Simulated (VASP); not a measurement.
# SnO2 (I4_1/amd) in VASP: relaxation of shape and atoms at fixed volume with PBEsol

Aim: the relaxation of shape and atoms at fixed volume of SnO2 with PBEsol.

Program: VASP 6.6.1. These are calculated values, not measurements. Logs are shortened: lines on timing, memory, paths and dates and some standing lists are left out, and cuts for length are marked.

### Step 1. The cell of the first run

Symmetry: I4_1/amd, No. 141, tetragonal system. The conventional cell has a = 3.938 Å, b = 3.938 Å, c = 9.995 Å, α = 90.00°, β = 90.00°, γ = 90.00°. Within 2.7 Å of Sn (site symmetry -4m2) lie 6 O at 2.02 to 2.05 Å. O (site symmetry 2mm) has 3 Sn at 2.02 to 2.05 Å and 2 O at 2.53 Å within 2.7 Å.

### Step 2. Relaxation of shape and atoms at fixed volume, PBEsol (12.92 Å³/atom)

Contents of INCAR:

```
PREC = Accurate ; ENCUT = 600
EDIFF = 1E-6 ; ISMEAR = 0
SIGMA = 0.02 ; LREAL = False
LASPH = True ; NELM = 60
ALGO = Normal ; ISIF = 4
LWAVE = False ; LCHARG = False
GGA = PS ; IBRION = 2
NSW = 50 ; EDIFFG = -0.01
```

Contents of KPOINTS:

```
Automatic mesh
0
Gamma
  10 10 10
```

Contents of POSCAR:

```
SnO2
1.0
   -1.9690998455      1.9690998455      4.9976817512
    1.9690998455     -1.9690998455      4.9976817512
    1.9690998455      1.9690998455     -4.9976817512
Sn O
2 4
Direct
    0.7500000000      0.2500000000      0.5000000000
    0.0000000000      0.0000000000      0.0000000000
    0.7953377679      0.7953377679      0.0000000000
    0.9546622321      0.4546622321      0.5000000000
    0.2046622321      0.2046622321      0.0000000000
    0.5453377679      0.0453377679      0.5000000000
```

Potentials or basis: VASP PAW PBE potentials, release 64 (Sn_d, O).

The run is started by

```
> cat potpaw_PBE.64/Sn_d/POTCAR potpaw_PBE.64/O/POTCAR > POTCAR
> mpirun -np 1 vasp_std > vasp.out
```

OUTCAR:

```text
PREC = Accurate
   ENCUT = 600
   EDIFF = 1E-6
   ISMEAR = 0
   LREAL = False
   LASPH = True
   NELM = 60
   ISIF = 4
   GGA = PS
   IBRION = 2
   NSW = 50
   EDIFFG = -0.01

 ion  position               nearest neighbor table
   1  0.750  0.250  0.500-   3 2.02   5 2.02   3 2.02   5 2.02   4 2.05   6 2.05   2 3.18   2 3.18
                             2 3.18   2 3.18
   2  0.000  0.000  0.000-   6 2.02   4 2.02   6 2.02   4 2.02   3 2.05   5 2.05   1 3.18   1 3.18
                             1 3.18   1 3.18
   3  0.795  0.795  0.000-   1 2.02   1 2.02   2 2.05
   4  0.955  0.455  0.500-   2 2.02   2 2.02   1 2.05
   5  0.205  0.205  0.000-   1 2.02   1 2.02   2 2.05
   6  0.545  0.045  0.500-   2 2.02   2 2.02   1 2.05

  LATTYP: Found a body centered tetragonal cell.
 ALAT       =     3.9381996910
 C/A-ratio  =     2.5380540061

  Lattice vectors:

 A1 = (  -1.9690998455,   1.9690998455,   4.9976817512)
 A2 = (   1.9690998455,  -1.9690998455,   4.9976817512)
 A3 = (   1.9690998455,   1.9690998455,  -4.9976817512)

Analysis of symmetry for initial positions (statically):
=====================================================================
 Subroutine PRICEL returns:
 Original cell was already a primitive cell.

 Routine SETGRP: Setting up the symmetry group for a
 body centered tetragonal supercell.

 Subroutine GETGRP returns: Found 16 space group operations
 (whereof  8 operations were pure point group operations)
 out of a pool of 16 trial point group operations.

The static configuration has the point symmetry D_2d.
 The point group associated with its full space group is D_4h.

Analysis of symmetry for dynamics (positions and initial velocities):
=====================================================================
 Subroutine PRICEL returns:
 Original cell was already a primitive cell.

 Routine SETGRP: Setting up the symmetry group for a
 body centered tetragonal supercell.

 Subroutine GETGRP returns: Found 16 space group operations
 (whereof  8 operations were pure point group operations)
 out of a pool of 16 trial point group operations.

The dynamic configuration has the point symmetry D_2d.
 The point group associated with its full space group is D_4h.

 Subroutine INISYM returns: Found 16 space group operations
 (whereof  8 operations are pure point group operations),
 and found     1 'primitive' translations

----------------------------------------------------------------------------------------

[... 105 lines left out ...]
   NFREE  =      1    steps in history (QN), initial steepest desc. (CG)
   ISIF   =      4    stress and relaxation
   ISYM   =      2    0-nonsym 1-usesym 2-fastsym
   POTIM  = 0.5000    time-step for ionic-motion
   TEBEG  =    0.0;   TEEND  =   0.0 temperature during run
   PSTRESS=    0.0 pullay stress
   NELECT =      52.0000    total number of electrons
   NUPDOWN=      -1.0000    fix difference up-down
   EMIN   =  10.00;   EMAX   =-10.00  energy-range for DOS
   EFERMI =   0.00;   METHOD = LEGACY
   ISMEAR =     0;   SIGMA  =   0.02  broadening in eV -4-tet -1-fermi 0-gaus
   EFERMI_NEDOS =   21; number of points for ismear=-14 and -15
   IALGO  =     38    algorithm
   IMIX   =      4    mixing-type and parameters
     AMIX     =   0.40;   BMIX     =  1.00
     AMIX_MAG =   1.60;   BMIX_MAG =  1.00
  volume/ion in A,a.u.               =      12.92        87.18
  Fermi-wavevector in a.u.,A,eV,Ry     =   1.433138  2.708238 27.944784  2.053884
  Thomas-Fermi vector in A             =   2.552689
   LORBIT       =      0    0 simple, 1 ext, 2 COOP (PROOUT), +10 PAW based schemes
   GGA     = PS    functional components
   LHFCALC =     F    Hartree Fock is set to
   AEXX    =    0.0000 exact exchange contribution
   IVDW    =     0    specifies the selected vdW correction
   LEPSILON=     F    determine dielectric tensor
   LRPA    =     F    only Hartree local field effects (RPA)
 conjugate gradient relaxation of ions
 non-spin polarized calculation
 Gauss-broadening in eV      SIGMA  =   0.02
  energy-cutoff  :      600.00
  volume of cell :       77.51
 maximum number of plane-waves:      2608
 NGX is ok and might be reduce to    48

--------------------------------------- Ionic step        1  -------------------------------------------

 number of electron      52.0000002 magnetization

 Free energy of the ion-electron system (eV)
  ---------------------------------------------------
  ext. energy  EPLUGINS =         0.00000000
  ---------------------------------------------------
  free energy    TOTEN  =       -39.04479028 eV

  energy without entropy =      -39.04479028  energy(sigma->0) =      -39.04479028

------------------------ aborting loop because EDIFF is reached ----------------------------------------

  FORCE on cell =-STRESS in cart. coord.  units (eV):
  Direction    XX          YY          ZZ          XY          YZ          ZX
  --------------------------------------------------------------------------------------
  -------------------------------------------------------------------------------------
  Total        5.6329395      5.6329395      6.3502168      0.0000000      0.0000000      0.0000000
  in kB      116.4344797    116.4344797    131.2608061      0.0000000      0.0000000      0.0000000
  external PRESSURE =     121.3765885 kB  Pullay stress =       0.0000000 kB
[... 147 lines left out ...]
--------------------------------------- Ionic step        5  -------------------------------------------

 number of electron      52.0000000 magnetization

 Free energy of the ion-electron system (eV)
  ---------------------------------------------------
  ext. energy  EPLUGINS =         0.00000000
  ---------------------------------------------------
  free energy    TOTEN  =       -39.05429289 eV

  energy without entropy =      -39.05429289  energy(sigma->0) =      -39.05429289

 E-fermi :   4.6907     XC(G=0): -10.8547

 val. band max:        4.5411560557   @ k =   0.3000   0.3000   0.2000
 cond. band min:       6.5952273335   @ k =   0.0000   0.0000   0.0000
 fundamental gap:      2.0540712778
 Fermi energy:         4.6906833247

 k-point     1 :       0.0000    0.0000    0.0000
  band No.  band energies     occupation
      1     -15.9318      2.00000
      2     -15.8948      2.00000
      3     -15.7279      2.00000
      4     -15.0201      2.00000
      5     -14.8934      2.00000
      6     -14.8934      2.00000
[... 805 lines left out ...]
     30      13.3089      0.00000
     31      14.0051      0.00000

 [... further k-points ...]
[... 5 lines left out ...]
  --------------------------------------------------------------------------------------
  -------------------------------------------------------------------------------------
  Total        5.3240720      5.3240720      5.3127783      0.0000000      0.0000000      0.0000000
  in kB      110.0500982    110.0500982    109.8166546      0.0000000      0.0000000      0.0000000
  external PRESSURE =     109.9722837 kB  Pullay stress =       0.0000000 kB
[... 21 lines left out ...]
  FREE ENERGIE OF THE ION-ELECTRON SYSTEM (eV)
  ---------------------------------------------------
  free  energy   TOTEN  =       -39.0542928928 eV

  energy  without entropy=      -39.0542928928  energy(sigma->0) =      -39.05429289

 reached required accuracy - stopping structural energy minimisation
```

OSZICAR:

```text
N       E                     dE             d eps       ncg     rms          rms(c)
DAV:   1     0.707913491681E+03    0.70791E+03   -0.28565E+04  6759   0.281E+03
DAV:   2     0.670541467429E+02   -0.64086E+03   -0.61769E+03  7148   0.736E+02
DAV:   3    -0.389086501150E+02   -0.10596E+03   -0.10452E+03  7143   0.241E+02
[... 40 lines left out ...]
DAV:   3    -0.390541646802E+02    0.84699E-02   -0.91002E-03  9903   0.136E+00    0.655E-02
DAV:   4    -0.390542838386E+02   -0.11916E-03   -0.21988E-03  7858   0.362E-01    0.370E-02
DAV:   5    -0.390542913872E+02   -0.75486E-05   -0.84399E-05  7527   0.867E-02    0.184E-02
DAV:   6    -0.390542926878E+02   -0.13007E-05   -0.62620E-06  7941   0.404E-02    0.357E-03
DAV:   7    -0.390542928928E+02   -0.20494E-06   -0.15599E-06  5317   0.125E-02
   5 F= -.39054293E+02 E0= -.39054293E+02  d E =-.439937E-02
```

Run time: 46 min. Hardware: 1 thread of Intel Xeon 8259CL, shared host; peak memory 0.49 GiB.

Results:

| Item | Value |
| --- | --- |
| Free energy | -39.0543 eV |
| Energy gained by relaxing | 1.6 meV/atom |
| Ionic steps | 5 |
| Pressure after relaxing | 11.0 GPa |
| Largest force after relaxing | 0.009 eV/Å |
| Band gap on the k mesh | 2.05 eV (least direct gap 2.57 eV) |

Forces in eV/Å, atoms in the order of the input:
```
Sn   0.000  0.000  0.000
Sn   0.000  0.000  0.000
O    0.000  0.000 -0.009
O    0.000  0.000  0.009
O    0.000  0.000  0.009
O    0.000  0.000 -0.009
```

The path:
```
step  energy change (eV)  largest force (eV/Å)  pressure (GPa)  volume (Å³)
   1              0.0000                0.2475           12.14        77.51
   2             -0.0042                0.0350           11.32        77.51
   3             -0.0051                0.0450           11.54        77.51
   4             -0.0069                0.0361           11.41        77.51
   5             -0.0095                0.0092           11.00        77.51
```

Final structure:
```
Sn O
1.0
    -1.97569    1.97569    4.96439
     1.97569   -1.97569    4.96439
     1.97569    1.97569   -4.96439
Sn O
2 4
Direct
  0.75000 0.25000 0.50000
  0.00000 0.00000 0.00000
  0.79300 0.79300 0.00000
  0.95700 0.45700 0.50000
  0.20700 0.20700 0.00000
  0.54300 0.04300 0.50000
```

Caveat: the PAW data sets were made with another functional, which shifts forces and pressure a little; spin-orbit coupling is left out, which moves the levels of the heavy elements. A k mesh can miss the band edges.
